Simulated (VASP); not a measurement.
A run of VASP 6.6.1:

The input INCAR:

```
SYSTEM = Sr7Ti8O24
ALGO = Normal ; EDIFF = 1E-6
ENCUT = 520 ; GGA = PS
GGA_COMPAT = .FALSE. ; ISIF = 2
ISMEAR = -1 ; LASPH = .TRUE.
LCHARG = .TRUE. ; LELF = .TRUE.
LREAL = Auto ; LVHAR = .TRUE.
LWAVE = .FALSE. ; NBANDS = 180
NELM = 120 ; PREC = Accurate
SIGMA = 0.05
```

Contents of KPOINTS:

```
k-points
0
G
  1 1 1
  0 0 0
```

POSCAR

```
Sr7Ti8O24
1.0
    7.7828210000      0.0000000000      0.0000000000
    0.0000000000      7.7828210000      0.0000000000
    0.0000000000      0.0000000000      7.7828210000
Sr Ti O
7 8 24
Direct
    0.9974500000      0.9974400000      0.9980700000
    0.9977200000      0.9977100000      0.4978400000
    0.9977200000      0.4971700000      0.9983700000
    0.9965400000      0.4968400000      0.4974800000
    0.4972000000      0.9977300000      0.9983800000
    0.4968600000      0.9964500000      0.4974800000
    0.4968600000      0.4968400000      0.9971500000
    0.2501300000      0.2500400000      0.2507100000
    0.2487400000      0.2486600000      0.7442800000
    0.2487500000      0.7436200000      0.2493400000
    0.2491900000      0.7435100000      0.7442000000
    0.7437000000      0.2486900000      0.2493600000
    0.7435900000      0.2492000000      0.7442200000
    0.7436100000      0.7435400000      0.2498600000
    0.7427600000      0.7427600000      0.7434200000
    0.2503200000      0.2504400000      0.0018600000
    0.2431000000      0.2432700000      0.5015300000
    0.2515000000      0.7533900000      0.0024900000
    0.2459100000      0.7587600000      0.5020300000
    0.7532500000      0.2515000000      0.0024400000
    0.7586600000      0.2460900000      0.5020300000
    0.7532200000      0.7533900000      0.0032100000
    0.7595800000      0.7595800000      0.5025700000
    0.0011500000      0.2503800000      0.2510800000
    0.0017600000      0.2514100000      0.7539200000
    0.0017700000      0.7534000000      0.2520400000
    0.0025300000      0.7535200000      0.7540800000
    0.5008100000      0.2432700000      0.2437500000
    0.5013300000      0.2462100000      0.7594400000
    0.5013200000      0.7587400000      0.2467700000
    0.5018900000      0.7595200000      0.7601400000
    0.2504100000      0.0012400000      0.2511300000
    0.2515400000      0.0018600000      0.7539000000
    0.2430100000      0.5009400000      0.2437800000
    0.2459000000      0.5014200000      0.7594400000
    0.7531500000      0.0018200000      0.2521200000
    0.7532000000      0.0026100000      0.7539800000
    0.7587400000      0.5014200000      0.2466800000
    0.7596200000      0.5019600000      0.7602000000
```

Potentials or basis: VASP PAW PBE potentials, release 64 (Sr_sv, Ti_sv, O).

Command:

```sh
$ cat potpaw_PBE.64/Sr_sv/POTCAR potpaw_PBE.64/Ti_sv/POTCAR potpaw_PBE.64/O/POTCAR > POTCAR
$ mpirun -np 1 vasp_gam > vasp.out
```

Hardware: 1 thread of Intel Xeon 8481C, on a shared host.

Question: How long does it take, and how much memory?

Answer: Wall time 10 min on 1 thread of Intel Xeon 8481C (shared host), peak memory 0.49 GiB. Counts: scf iterations 23, k points 1.
